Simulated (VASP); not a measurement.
# Ga2AsP (P6_3/mmc) in VASP: settings compared

The runs below take Ga2AsP through single point, relaxation of cell and atoms, with PBEsol, r2SCAN+rVV10.

All numbers are computed with VASP 6.6.1; they aren't measurements. Logs are shortened: lines on timing, memory, paths and dates and some standing lists are left out, and cuts for length are marked.

## (1) The cell of the first run

Symmetry: P6_3/mmc, No. 194, hexagonal system. Conventional cell: a = 3.604 Å, b = 3.604 Å, c = 12.526 Å, α = 90.00°, β = 90.00°, γ = 120.00°. Ga (site symmetry 3m) has 3 P at 2.53 Å and 3 As at 2.69 Å and 1 Ga at 3.40 Å within 3.4 Å. As (site symmetry -6m2) has 6 Ga at 2.69 Å and 6 As at 3.60 Å and 6 P at 3.76 Å within 3.8 Å. P (site symmetry -3m) has 6 Ga at 2.53 Å within 3.3 Å.

## (2) Single point, PBEsol

Input file INCAR:

```
  PREC = Accurate
  ENCUT = 500
  EDIFF = 1E-6
  ISMEAR = -1
  SIGMA = 0.03
  LREAL = F
  LASPH = T
  NELM = 120
  ALGO = Normal
  ISIF = 2
  LWAVE = F
  LCHARG = F
  GGA = PS
  NBANDS = 46
  GGA_COMPAT = F
```

Input file KPOINTS:

```
regular mesh
0
Gamma
  6 6 2
```

Input file POSCAR:

```
Ga2AsP
1.0
    3.6036212802      0.0000000000      0.0000000000
   -1.8018106401      3.1208275743      0.0000000000
    0.0000000000      0.0000000000     12.5258007544
Ga As P
4 2 2
Direct
    0.3333333333      0.6666666667      0.1144764861
    0.3333333333      0.6666666667      0.3855235139
    0.6666666667      0.3333333333      0.6144764861
    0.6666666667      0.3333333333      0.8855235139
    0.3333333333      0.6666666667      0.7500000000
    0.6666666667      0.3333333333      0.2500000000
    0.0000000000      0.0000000000      0.0000000000
    0.0000000000      0.0000000000      0.5000000000
```

Potentials or basis: VASP PAW PBE potentials, release 64 (Ga_d, As, P).

Launch:

```sh
$ cat potpaw_PBE.64/Ga_d/POTCAR potpaw_PBE.64/As/POTCAR potpaw_PBE.64/P/POTCAR > POTCAR
$ mpirun -np 1 vasp_std > vasp.out
```

OUTCAR:

```text
PREC = Accurate
   ENCUT = 500
   EDIFF = 1E-6
   ISMEAR = -1
   LREAL = F
   LASPH = T
   NELM = 120
   ISIF = 2
   GGA = PS

 ion  position               nearest neighbor table
   1  0.333  0.667  0.114-   7 2.53   7 2.53   7 2.53   6 2.69   6 2.69   6 2.69
   2  0.333  0.667  0.386-   8 2.53   8 2.53   8 2.53   6 2.69   6 2.69   6 2.69
   3  0.667  0.333  0.614-   8 2.53   8 2.53   8 2.53   5 2.69   5 2.69   5 2.69
   4  0.667  0.333  0.886-   7 2.53   7 2.53   7 2.53   5 2.69   5 2.69   5 2.69
   5  0.333  0.667  0.750-   3 2.69   4 2.69   3 2.69   4 2.69   3 2.69   4 2.69
   6  0.667  0.333  0.250-   1 2.69   2 2.69   1 2.69   2 2.69   1 2.69   2 2.69
   7  0.000  0.000  0.000-   1 2.53   4 2.53   4 2.53   1 2.53   4 2.53   1 2.53
   8  0.000  0.000  0.500-   2 2.53   3 2.53   3 2.53   2 2.53   3 2.53   2 2.53

  LATTYP: Found a hexagonal cell.
 ALAT       =     3.6036212802
 C/A-ratio  =     3.4758926592

  Lattice vectors:

 A1 = (   3.6036212802,   0.0000000000,   0.0000000000)
 A2 = (  -1.8018106401,   3.1208275743,   0.0000000000)
 A3 = (   0.0000000000,   0.0000000000,  12.5258007544)

Analysis of symmetry for initial positions (statically):
=====================================================================
 Subroutine PRICEL returns:
 Original cell was already a primitive cell.

 Routine SETGRP: Setting up the symmetry group for a
 hexagonal supercell.

 Subroutine GETGRP returns: Found 24 space group operations
 (whereof 12 operations were pure point group operations)
 out of a pool of 24 trial point group operations.

The static configuration has the point symmetry D_3d.
 The point group associated with its full space group is D_6h.

Analysis of symmetry for dynamics (positions and initial velocities):
=====================================================================
 Subroutine PRICEL returns:
 Original cell was already a primitive cell.

 Routine SETGRP: Setting up the symmetry group for a
 hexagonal supercell.

 Subroutine GETGRP returns: Found 24 space group operations
 (whereof 12 operations were pure point group operations)
 out of a pool of 24 trial point group operations.

The dynamic configuration has the point symmetry D_3d.
 The point group associated with its full space group is D_6h.

 Subroutine INISYM returns: Found 24 space group operations
 (whereof 12 operations are pure point group operations),
 and found     1 'primitive' translations

----------------------------------------------------------------------------------------

                                     Primitive cell

  volume of cell :     140.8687

  direct lattice vectors                    reciprocal lattice vectors
     3.603621280  0.000000000  0.000000000     0.277498639  0.160213914  0.000000000
    -1.801810640  3.120827574  0.000000000     0.000000000  0.320427828  0.000000000
     0.000000000  0.000000000 12.525800754     0.000000000  0.000000000  0.079835215

  length of vectors
     3.603621280  3.603621280 12.525800754     0.320427828  0.320427828  0.079835215

  position of ions in fractional coordinates (direct lattice)
     0.333333333  0.666666667  0.114476486
     0.333333333  0.666666667  0.385523514
     0.666666667  0.333333333  0.614476486
     0.666666667  0.333333333  0.885523514
     0.333333333  0.666666667  0.750000000
     0.666666667  0.333333333  0.250000000
     0.000000000  0.000000000  0.000000000
     0.000000000  0.000000000  0.500000000

  ion indices of the primitive-cell ions
   primitive index   ion index
                 1           1
                 2           2
                 3           3
                 4           4
                 5           5
                 6           6
                 7           7
                 8           8

----------------------------------------------------------------------------------------

 KPOINTS: regular mesh

Automatic generation of k-mesh.
 Grid dimensions read from file:
 generate k-points for:    6    6    2

 Generating k-lattice:

[... 51 lines left out ...]
 cond. band min:       6.0918920663   @ k =   0.0000   0.0000   0.0000
 fundamental gap:      0.0318257383
 Fermi energy:         6.0865485715

 k-point     1 :       0.0000    0.0000    0.0000
  band No.  band energies     occupation
      1      -8.5825      2.00000
      2      -8.5825      2.00000
      3      -8.5671      2.00000
      4      -8.5671      2.00000
      5      -8.5576      2.00000
      6      -8.5576      2.00000
[... 38 lines left out ...]
     45      12.0746      0.00000
     46      12.2469      0.00000

 k-point     2 :       0.1667   -0.0000    0.0000
  band No.  band energies     occupation
      1      -8.6334      2.00000
      2      -8.6044      2.00000
      3      -8.5899      2.00000
      4      -8.5762      2.00000
      5      -8.5588      2.00000
      6      -8.5531      2.00000
[... 38 lines left out ...]
     45      11.3109      0.00000
     46      11.8874      0.00000

 k-point     3 :       0.3333    0.0000    0.0000
  band No.  band energies     occupation
      1      -8.7302      2.00000
      2      -8.6732      2.00000
      3      -8.6373      2.00000
      4      -8.5785      2.00000
      5      -8.5731      2.00000
      6      -8.5549      2.00000
[... 38 lines left out ...]
     45      11.7740      0.00000
     46      11.8019      0.00000

 k-point     4 :       0.5000   -0.0000    0.0000
  band No.  band energies     occupation
      1      -8.7737      2.00000
      2      -8.7041      2.00000
      3      -8.6577      2.00000
      4      -8.5847      2.00000
      5      -8.5830      2.00000
      6      -8.5604      2.00000
[... 430 lines left out ...]
     45      11.4450      0.00000
     46      11.4450      0.00000

 k-point    13 :       0.3333    0.1667    0.5000
  band No.  band energies     occupation
      1      -8.7217      2.00000
      2      -8.7217      2.00000
      3      -8.6212      2.00000
      4      -8.6212      2.00000
      5      -8.5734      2.00000
      6      -8.5734      2.00000
[... 38 lines left out ...]
     45      12.0381      0.00000
     46      12.0383      0.00000

 k-point    14 :       0.3333    0.3333    0.5000
  band No.  band energies     occupation
      1      -8.7008      2.00000
      2      -8.7008      2.00000
      3      -8.6532      2.00000
      4      -8.6532      2.00000
      5      -8.5688      2.00000
      6      -8.5688      2.00000
[... 38 lines left out ...]
     45      13.4147      0.00000
     46      13.4157      0.00000

------------------------ aborting loop because EDIFF is reached ----------------------------------------

  FORCE on cell =-STRESS in cart. coord.  units (eV):
  Direction    XX          YY          ZZ          XY          YZ          ZX
  --------------------------------------------------------------------------------------
  -------------------------------------------------------------------------------------
  Total        0.1134790      0.1134790      0.1175511     -0.0000000     -0.0000000      0.0000000
  in kB        1.2906595      1.2906595      1.3369737     -0.0000000     -0.0000000      0.0000000
  external PRESSURE =       1.3060976 kB  Pullay stress =       0.0000000 kB

 VOLUME and BASIS-vectors are now :
 -----------------------------------------------------------------------------
  energy-cutoff  :      500.00
  volume of cell :      140.87
      direct lattice vectors                 reciprocal lattice vectors
     3.603621280  0.000000000  0.000000000     0.277498639  0.160213914  0.000000000
    -1.801810640  3.120827574  0.000000000     0.000000000  0.320427828  0.000000000
     0.000000000  0.000000000 12.525800754     0.000000000  0.000000000  0.079835215

 POSITION                                       TOTAL-FORCE (eV/Angst)
 -----------------------------------------------------------------------------------
     -0.00000      2.08055      1.43391         0.000000     -0.000000     -0.011028
     -0.00000      2.08055      4.82899         0.000000     -0.000000      0.011028
      1.80181      1.04028      7.69681        -0.000000      0.000000     -0.011028
      1.80181      1.04028     11.09189        -0.000000      0.000000      0.011028
     -0.00000      2.08055      9.39435        -0.000000     -0.000000     -0.000000
      1.80181      1.04028      3.13145        -0.000000      0.000000     -0.000000
      0.00000      0.00000      0.00000        -0.000000     -0.000000     -0.000000
      0.00000      0.00000      6.26290        -0.000000     -0.000000     -0.000000
 -----------------------------------------------------------------------------------
    total drift:                               -0.000000      0.000000      0.000000

  FREE ENERGIE OF THE ION-ELECTRON SYSTEM (eV)
  ---------------------------------------------------
  free  energy   TOTEN  =       -35.5502822609 eV

  energy  without entropy=      -35.5403858033  energy(sigma->0) =      -35.54533403
```

Run time: 2.1 min. Hardware: 1 thread of Oxide Virtual Turin-like, shared host; peak memory 0.25 GiB.

What came out:

| Quantity | Value |
| --- | --- |
| Free energy | -35.5503 eV |
| Pressure | 0.1 GPa |
| Largest force | 0.011 eV/Å |
| Band gap on the k mesh | zero (bands 36 and 37 overlap by 2.13 eV) |

Forces on the atoms (eV/Å):
```
Ga   0.000  0.000 -0.011
Ga   0.000  0.000  0.011
Ga   0.000  0.000 -0.011
Ga   0.000  0.000  0.011
As   0.000  0.000  0.000
As   0.000  0.000  0.000
P    0.000  0.000  0.000
P    0.000  0.000  0.000
```

Levels at points of the mesh, in eV from the Fermi level:
| k point | band 33 | band 34 | band 35 | band 36 | band 37 | band 38 | band 39 | band 40 |
| --- | --- | --- | --- | --- | --- | --- | --- | --- |
| (0.00, 0.00, 0.00) | 0.77 | 0.77 | 0.77 | 0.95 | 0.95 | 3.27 | 3.29 | 3.39 |
| (0.50, 0.00, 0.00) | -1.86 | -1.34 | -1.13 | -1.11 | -1.04 | 0.36 | 1.94 | 2.59 |
| (0.00, 0.00, 0.50) | 0.86 | 0.86 | 0.86 | 0.86 | 2.33 | 2.33 | 3.42 | 3.42 |
| (0.50, 0.00, 0.50) | -2.23 | -2.23 | -0.33 | -0.33 | -0.10 | -0.10 | 1.42 | 1.42 |

Caveat: the PAW data sets were made with another functional, which shifts forces and pressure a little.

## (3) Relaxation of cell and atoms, PBEsol

This run uses another cell than the first one, of 21.46 Å³/atom.

Input file INCAR:

```
PREC = Accurate ; ENCUT = 500
EDIFF = 1E-7 ; ISMEAR = -1
SIGMA = 0.03 ; LREAL = F
LASPH = T ; NELM = 120
ALGO = Normal ; ISIF = 3
LWAVE = F ; LCHARG = F
GGA = PS ; IBRION = 2
NSW = 100 ; EDIFFG = -0.01
GGA_COMPAT = F ; NELMIN = 4
```

Input file KPOINTS:

```
Automatic mesh
0
Gamma
  6 6 2
```

Input file POSCAR:

```
Ga2AsP
1.0
    3.7326166000      0.0000000000      0.0000000000
   -1.8663083000      3.2325408000      0.0000000000
    0.0000000000      0.0000000000     14.2294026600
Ga As P
4 2 2
Direct
    0.3333333300      0.6666666700      0.0823511300
    0.3333333300      0.6666666700      0.4176488700
    0.6666666700      0.3333333300      0.5823511300
    0.6666666700      0.3333333300      0.9176488700
    0.3333333300      0.6666666700      0.7500000000
    0.6666666700      0.3333333300      0.2500000000
    0.0000000000      0.0000000000      0.0000000000
    0.0000000000      0.0000000000      0.5000000000
```

Potentials or basis: VASP PAW PBE potentials, release 64 (Ga_d, As, P).

Launch:

```sh
$ cat potpaw_PBE.64/Ga_d/POTCAR potpaw_PBE.64/As/POTCAR potpaw_PBE.64/P/POTCAR > POTCAR
$ mpirun -np 1 vasp_std > vasp.out
```

Wall time 34 min (1 thread of Oxide Virtual Turin-like, shared host); peak memory 0.3 GiB.

The run converged. Its results:

```yaml
Free_energy: -35.5537 eV
Relaxed_volume: 17.63 Å³/atom
Relaxed_cell: a = 3.605 Å, b = 3.605 Å, c = 12.533 Å, α = 90.00°, β = 90.00°, γ = 120.00°
Space_group_after_relaxing_to_0.1_Å: P6_3/mmc (No. 194)
Energy_gained_by_relaxing: 321.5 meV/atom
Ionic_steps: 15
Pressure_after_relaxing: 0.0 GPa
Largest_force_after_relaxing: 0.007 eV/Å
Band_gap_on_the_k_mesh: zero (bands 36 and 37 overlap by 2.14 eV)
```

Forces on the atoms (eV/Å):
```
Ga   0.000  0.000 -0.007
Ga   0.000  0.000  0.007
Ga   0.000  0.000 -0.007
Ga   0.000  0.000  0.007
As   0.000  0.000  0.000
As   0.000  0.000  0.000
P    0.000  0.000  0.000
P    0.000  0.000  0.000
```

Step by step:
| step | energy change (eV) | largest force (eV/Å) | pressure (GPa) | volume (Å³) |
| --- | --- | --- | --- | --- |
| 1 | 0.0000 | 1.9275 | -4.37 | 171.69 |
| 2 | -0.9744 | 1.8306 | -1.76 | 157.55 |
| 3 | -1.5422 | 1.3211 | 12.36 | 128.75 |
| 4 | -1.6703 | 1.5232 | 6.48 | 136.95 |
| 5 | -2.2500 | 0.7340 | 2.90 | 138.35 |
| 6 | -2.5183 | 0.0895 | 0.43 | 140.07 |
| 7 | -2.5190 | 0.1407 | 0.37 | 140.16 |
| 8 | -2.5465 | 0.1070 | 0.05 | 140.74 |
| 9 | -2.5672 | 0.0360 | -0.58 | 142.05 |
| 10 | -2.5699 | 0.0573 | -0.41 | 141.69 |
| 11 | -2.5699 | 0.0555 | -0.43 | 141.72 |
| 12 | -2.5711 | 0.0277 | 0.17 | 140.81 |
| 13 | -2.5712 | 0.0330 | 0.07 | 140.98 |
| 14 | -2.5715 | 0.0193 | 0.02 | 141.00 |
| 15 | -2.5717 | 0.0073 | 0.01 | 141.03 |

Final structure:
```
CELL_PARAMETERS angstrom
3.60459 0.00000 0.00000
-1.80230 3.12167 0.00000
0.00000 0.00000 12.53307
ATOMIC_POSITIONS crystal
Ga 0.33333 0.66667 0.11441
Ga 0.33333 0.66667 0.38559
Ga 0.66667 0.33333 0.61441
Ga 0.66667 0.33333 0.88559
As 0.33333 0.66667 0.75000
As 0.66667 0.33333 0.25000
P 0.00000 0.00000 0.00000
P 0.00000 0.00000 0.50000
```

Levels at points of the mesh, in eV from the Fermi level:
| k point | band 33 | band 34 | band 35 | band 36 | band 37 | band 38 | band 39 | band 40 |
| --- | --- | --- | --- | --- | --- | --- | --- | --- |
| (0.00, 0.00, 0.00) | 0.76 | 0.77 | 0.77 | 0.96 | 0.96 | 3.27 | 3.29 | 3.38 |
| (0.50, 0.00, 0.00) | -1.86 | -1.34 | -1.13 | -1.12 | -1.03 | 0.36 | 1.94 | 2.58 |
| (0.00, 0.00, 0.50) | 0.86 | 0.86 | 0.86 | 0.86 | 2.33 | 2.33 | 3.41 | 3.41 |
| (0.50, 0.00, 0.50) | -2.23 | -2.23 | -0.33 | -0.33 | -0.10 | -0.10 | 1.42 | 1.42 |

Caveat: the volume moved by over 15 % at a fixed basis, so the end points are rough; the PAW data sets were made with another functional, which shifts forces and pressure a little.

## (4) Single point, r2SCAN+rVV10

This run uses another cell than the first one, of 17.71 Å³/atom.

Input file POSCAR:

```
Ga2AsP
1.0
    3.6283460206      0.0000000000      0.0000000000
   -1.8141730103      3.1422398275      0.0000000000
    0.0000000000      0.0000000000     12.4293500219
Ga As P
4 2 2
Direct
    0.3333333333      0.6666666667      0.1156553438
    0.3333333333      0.6666666667      0.3843446562
    0.6666666667      0.3333333333      0.6156553438
    0.6666666667      0.3333333333      0.8843446562
    0.3333333333      0.6666666667      0.7500000000
    0.6666666667      0.3333333333      0.2500000000
    0.0000000000      0.0000000000      0.0000000000
    0.0000000000      0.0000000000      0.5000000000
```

Input file INCAR.step1:

```
SYSTEM = Ga2AsP
ALGO     = Normal         ! electronic algorithm
EDIFF    = 1E-5           ! SCF threshold, eV
ENCUT    = 550            ! plane-wave cutoff, eV
GGA      = PE             ! functional
GGA_COMPAT= .False.      
ISMEAR   = -1             ! smearing method
LASPH    = .True.         ! aspherical terms in the spheres
LCHARG   = .False.        ! write CHGCAR
LREAL    = .False.        ! projectors in reciprocal space
LWAVE    = .True.         ! write WAVECAR
NBANDS   = 46             ! bands
NELM     = 120            ! most SCF steps
PREC     = Accurate       ! precision mode
SIGMA    = 0.03           ! smearing width, eV
```

Input file INCAR.step2:

```
SYSTEM = Ga2AsP
ALGO     = Normal         ! electronic algorithm
BPARAM   = 11.95        
CPARAM   = 0.0093       
EDIFF    = 1E-6           ! SCF threshold, eV
ENCUT    = 550            ! plane-wave cutoff, eV
GGA_COMPAT= .False.      
ISIF     = 2              ! what is computed and relaxed
ISMEAR   = -1             ! smearing method
ISTART   = 1            
IVDW_NL  = 2            
LASPH    = .True.         ! aspherical terms in the spheres
LCHARG   = .False.        ! write CHGCAR
LMIXTAU  = .True.       
LREAL    = .False.        ! projectors in reciprocal space
LUSE_VDW = .True.       
LWAVE    = .False.        ! write WAVECAR
METAGGA  = R2SCAN         ! meta-GGA
NBANDS   = 46             ! bands
NELM     = 120            ! most SCF steps
PREC     = Accurate       ! precision mode
SIGMA    = 0.03           ! smearing width, eV
```

Input file KPOINTS:

```
k-points
0
Gamma
  12 12 2
  0 0 0
```

Launch:

```sh
$ cat potpaw_PBE.64/Ga_d/POTCAR potpaw_PBE.64/As/POTCAR potpaw_PBE.64/P/POTCAR > POTCAR
$ cp INCAR.step1 INCAR
$ mpirun -np 1 vasp_std > vasp.out
$ cp INCAR.step2 INCAR
$ mpirun -np 1 vasp_std > vasp.out
```

Run time: 33 min. Hardware: 1 thread of Oxide Virtual Turin-like, shared host; peak memory 0.67 GiB.

Results (log left out):

```yaml
Free_energy: -91.3034 eV
Pressure: 0.1 GPa
Largest_force: 0.012 eV/Å
Band_gap_on_the_k_mesh: zero (bands 36 and 37 overlap by 1.88 eV)
```

Forces on the atoms (eV/Å):
```
Ga   0.000  0.000 -0.012
Ga   0.000  0.000  0.012
Ga   0.000  0.000 -0.012
Ga   0.000  0.000  0.012
As   0.000  0.000  0.000
As   0.000  0.000  0.000
P    0.000  0.000  0.000
P    0.000  0.000  0.000
```

Levels at points of the mesh, in eV from the Fermi level:
| k point | band 33 | band 34 | band 35 | band 36 | band 37 | band 38 | band 39 | band 40 |
| --- | --- | --- | --- | --- | --- | --- | --- | --- |
| (0.00, 0.00, 0.00) | 0.60 | 0.60 | 0.79 | 0.79 | 1.17 | 3.56 | 3.63 | 3.74 |
| (0.50, 0.00, 0.00) | -2.03 | -1.33 | -1.23 | -1.13 | -0.97 | 0.27 | 2.08 | 2.96 |
| (0.00, 0.00, 0.50) | 0.70 | 0.70 | 0.70 | 0.70 | 2.64 | 2.64 | 3.76 | 3.76 |
| (0.50, 0.00, 0.50) | -2.45 | -2.45 | -0.47 | -0.47 | -0.06 | -0.06 | 1.68 | 1.68 |

Caveat: the PAW data sets were made with another functional, which shifts forces and pressure a little.

## (5) The runs side by side

| task | level | cell | k mesh | cutoff (eV) | gap on the mesh (eV) | pressure (GPa) | largest force (eV/Å) |
| --- | --- | --- | --- | --- | --- | --- | --- |
| single point | PBEsol | a = 3.604, b = 3.604, c = 12.526 Å, angles 90.0, 90.0, 120.0°, 8 atoms, atomic positions A | 6 × 6 × 2 | 500 | none | 0.1 | 0.01 |
| relaxation of cell and atoms | PBEsol | relaxed from a = 3.733, b = 3.733, c = 14.229 Å, angles 90.0, 90.0, 120.0°, 8 atoms, atomic positions B | 6 × 6 × 2 | 500 | none | 0.0 | 0.01 |
| single point | r2SCAN+rVV10 | a = 3.628, b = 3.628, c = 12.429 Å, angles 90.0, 90.0, 120.0°, 8 atoms, atomic positions C | 12 × 12 × 2 | 550 | none | 0.1 | 0.01 |

Alike in all rows: potentials or basis VASP PAW PBE potentials, release 64 (Ga_d, As, P); no spin polarisation; smearing fermi-dirac 0.03 eV.

Caveats: the PAW data sets were made with another functional, which shifts forces and pressure a little; the volume moved by over 15 % at a fixed basis, so the end points are rough (at least some runs).

Absolute energies hang on the potentials; compare differences alone.

The gap in the log of VASP goes by the Fermi energy; the results here count the filled bands.